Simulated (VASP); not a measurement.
Write the native input for VASP 6.6.1 that does the following.

| Quantity | Value |
| --- | --- |
| Task | single point |
| Functional | LDA |
| Potentials or basis | VASP PAW LDA potentials, release 64 (Zn, Co) |
| Cutoff | 600 eV |
| k mesh | 7 × 7 × 7 |
| Occupations | fermi-dirac, width 0.05 eV |
| Spin | collinear spin, ferromagnetic start |
| Starting moments | [0.3, 2.89, 2.89, 2.92] μB |
| Fixed moment | 9 μB |
| Dipole correction | no |
| Further INCAR settings | ALGO = Normal; EDIFF = 1e-06; NBANDS = 32 |

The structure of ZnCo3 lies in POSCAR:

```
ZnCo3
1.0
    0.0000000000      2.8446290000      2.8446290000
    2.8446290000      0.0000000000      2.8446290000
    2.8446290000      2.8446290000      0.0000000000
Zn Co
1 3
Direct
    0.0000000000      0.0000000000      0.0000000000
    0.2500000000      0.2500000000      0.2500000000
    0.7500000000      0.7500000000      0.7500000000
    0.5000000000      0.5000000000      0.5000000000
```

One way to write it, as run:

INCAR

```
SYSTEM = ZnCo3
  ALGO = Normal
  EDIFF = 1E-6
  ENCUT = 600
  GGA_COMPAT = .False.
  ISIF = 2
  ISMEAR = -1
  ISPIN = 2
  LASPH = .True.
  LCHARG = .False.
  LMAXMIX = 4
  LORBIT = 11
  LREAL = .False.
  LWAVE = .False.
  MAGMOM = 0.3 2.89 2.89 2.92
  NBANDS = 32
  NELM = 200
  NUPDOWN = 9.0
  PREC = Accurate
  SIGMA = 0.05
```

KPOINTS

```
k-points
0
Gamma
  7 7 7
  0 0 0
```

Potentials or basis: VASP PAW LDA potentials, release 64 (Zn, Co).

Command:

```bash
$ cat potpaw_LDA.64/Zn/POTCAR potpaw_LDA.64/Co/POTCAR > POTCAR
$ mpirun -np 1 vasp_std > vasp.out
```

Results of the run:

* Pressure: 11.9 GPa
* Net moment: 9.00 μB per cell
* Site moments: Zn +0.36; Co +2.69, +2.70 (each value once) μB
* Valence electrons inside the program's atomic spheres: Zn 11.11; Co 8.11, 8.12 (each value once)

Caveat: the cell stands under pressure; the total moment is fixed, so each spin has its own Fermi level and the state may be an excited one.

Wall time 120 s on 1 thread of Intel Xeon 8259CL, on a shared host, peak memory 0.2 GiB.
